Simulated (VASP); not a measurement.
## Hf3WSe2 (an interface model): relaxation of the atoms with PBEsol+D4

System: Hf3WSe2 (an interface model).

```
CELL_PARAMETERS angstrom
3.24992 0.00000 0.00000
-1.62496 2.81451 0.00000
0.00000 0.00000 25.23534
ATOMIC_POSITIONS crystal
Hf 0.66667 0.33333 0.27739
Hf 0.33333 0.66667 0.37597
Hf 0.66667 0.33333 0.47455
Se 0.66667 0.33333 0.58946
Se 0.66667 0.33333 0.72261
W 0.00000 0.00000 0.65604
```

```yaml
Program: VASP 6.6.1
Task: relaxation of the atoms
Functional: PBEsol
Dispersion: D4
Potentials_or_basis: VASP PAW PBE potentials, release 64 (Hf_pv, Se, W_sv)
Cutoff: 450 eV
k_mesh: 8 × 8 × 1
Occupations: methfessel-paxton, width 0.1 eV
Spin: no spin polarisation
Dipole_correction: yes
Atoms_held_fixed_from_0: "[0]"
Further_INCAR_settings: ALGO = Normal; EDIFF = 1e-07; NELMDL = -8; IBRION = 2; EDIFFG = -0.08; NSW = 80
```

```
Energy gained by relaxing  : 19.6 meV/atom
Ionic steps                : 19
Band gap on the k mesh     : zero (bands 28 and 29 overlap by 1.30 eV)
Dispersion energy per atom : -0.167 eV
```

Step by step:
```tsv
step	energy change (eV)	largest force on free atoms (eV/Å)	pressure (GPa)
1	0.0000	0.7295	-3.43
2	-0.0170	0.5382	-3.77
3	-0.0171	0.4865	-3.75
4	-0.0276	0.2372	-4.05
5	-0.0284	0.3748	-4.13
6	-0.0370	0.3133	-4.02
7	-0.0499	0.2457	-3.63
8	-0.0608	0.1918	-3.48
9	-0.0825	0.2614	-3.02
10	-0.0542	0.7997	-1.92
11	-0.0857	0.3071	-2.81
12	-0.0920	0.2569	-2.86
13	-0.0962	0.2625	-2.91
14	-0.1036	0.2358	-2.95
15	-0.1086	0.2246	-2.99
16	-0.1087	0.2585	-2.99
17	-0.1139	0.1922	-2.82
18	-0.1164	0.1125	-2.59
19	-0.1178	0.0567	-2.48
```

Final structure:
```
Hf Se W
1.0
     3.24992    0.00000    0.00000
    -1.62496    2.81451    0.00000
     0.00000    0.00000   25.23534
Hf Se W
3 2 1
Cartesian
  1.6250 0.9382 7.0000
  0.0000 1.8763 9.3373
  1.6250 0.9382 11.7822
  1.6250 0.9382 14.5360
  1.6250 0.9382 17.9283
  0.0000 0.0000 16.2488
```

Levels at points of the mesh, in eV from the Fermi level:
| k point | band 26 | band 27 | band 28 | band 29 | band 30 | band 31 |
| --- | --- | --- | --- | --- | --- | --- |
| (0.00, 0.00, 0.00) | 0.01 | 1.04 | 1.04 | 1.07 | 1.15 | 1.15 |
| (0.50, 0.00, 0.00) | -1.20 | -0.98 | 0.03 | 0.55 | 1.10 | 1.47 |

Wall time 42 min on 1 thread of AMD EPYC 7R43 64-Core Processor (Zen 3) (shared host), peak memory 0.32 GiB.

Caveat: the PAW data sets were made with another functional, which shifts forces and pressure a little; spin-orbit coupling is left out, which moves the levels of the heavy elements.
